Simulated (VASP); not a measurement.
Wanted: the native input for a VASP 6.6.1 run.

```
Task                   : single point
Functional             : r2SCAN
Potentials or basis    : VASP PAW PBE potentials, release 64 (Hf_pv, S)
Cutoff                 : 520 eV
k mesh                 : 12 × 12 × 4
Occupations            : gaussian, width 0.1 eV
Spin                   : no spin polarisation
Dipole correction      : no
Further INCAR settings : ALGO = Normal; EDIFF = 1e-06; NBANDS = 35
```

Crystal: Hf2S.

```xyz
6
Lattice="3.3424 0.0000 0.0000 -1.6712 2.8946 0.0000 0.0000 0.0000 11.6560" Properties=species:S:1:pos:R:3 pbc="T T T"
Hf    1.6712    0.9649   10.4875
Hf    0.0000    1.9298    4.6595
Hf    1.6712    0.9649    6.9965
Hf    0.0000    1.9298    1.1685
S     0.0000    0.0000    8.7420
S     0.0000    0.0000    2.9140
```

One way to write it, as run:

POSCAR

```
Hf2S
1.0
    3.3424295606      0.0000000000      0.0000000000
   -1.6712147803      2.8946289098      0.0000000000
    0.0000000000      0.0000000000     11.6560423184
Hf S
4 2
Direct
    0.6666666667      0.3333333333      0.8997517107
    0.3333333333      0.6666666667      0.3997517107
    0.6666666667      0.3333333333      0.6002482893
    0.3333333333      0.6666666667      0.1002482893
    0.0000000000      0.0000000000      0.7500000000
    0.0000000000      0.0000000000      0.2500000000
```

INCAR.step1

```
PREC = Accurate ; ENCUT = 520
ISMEAR = 0 ; SIGMA = 0.1
LREAL = False ; LASPH = True
NELM = 80 ; NBANDS = 35
GGA = PE ; ALGO = Normal
EDIFF = 1E-4 ; LWAVE = True
LCHARG = False
```

INCAR.step2

```
PREC = Accurate ; ENCUT = 520
EDIFF = 1E-6 ; ISMEAR = 0
SIGMA = 0.1 ; LREAL = False
LASPH = True ; NELM = 80
ALGO = Normal ; ISIF = 2
LWAVE = False ; LCHARG = True
METAGGA = R2SCAN ; LMIXTAU = True
LELF = True ; LVHAR = True
NBANDS = 35 ; ISTART = 1
```

KPOINTS

```
Automatic mesh
0
Gamma
  12 12 4
```

Potentials or basis: VASP PAW PBE potentials, release 64 (Hf_pv, S).

The run is started by

```console
$ cat potpaw_PBE.64/Hf_pv/POTCAR potpaw_PBE.64/S/POTCAR > POTCAR
$ cp INCAR.step1 INCAR
$ mpirun -np 1 vasp_std > vasp.out
$ cp INCAR.step2 INCAR
$ mpirun -np 1 vasp_std > vasp.out
```

Results of the run:

| Property | Result |
| --- | --- |
| Pressure | 3.6 GPa |
| Largest force | 0.011 eV/Å |
| Band gap on the k mesh | zero (bands 26 and 27 overlap by 0.93 eV) |

Caveat: the cell stands under pressure; the PAW data sets were made with another functional, which shifts forces and pressure a little; spin-orbit coupling is left out, which moves the levels of the heavy elements.

Wall time 14 min on 1 thread of Intel(R) Xeon(R) Platinum 8259CL CPU @ 2.50GHz (Skylake/Cascade Lake) (shared host), peak memory 0.39 GiB.
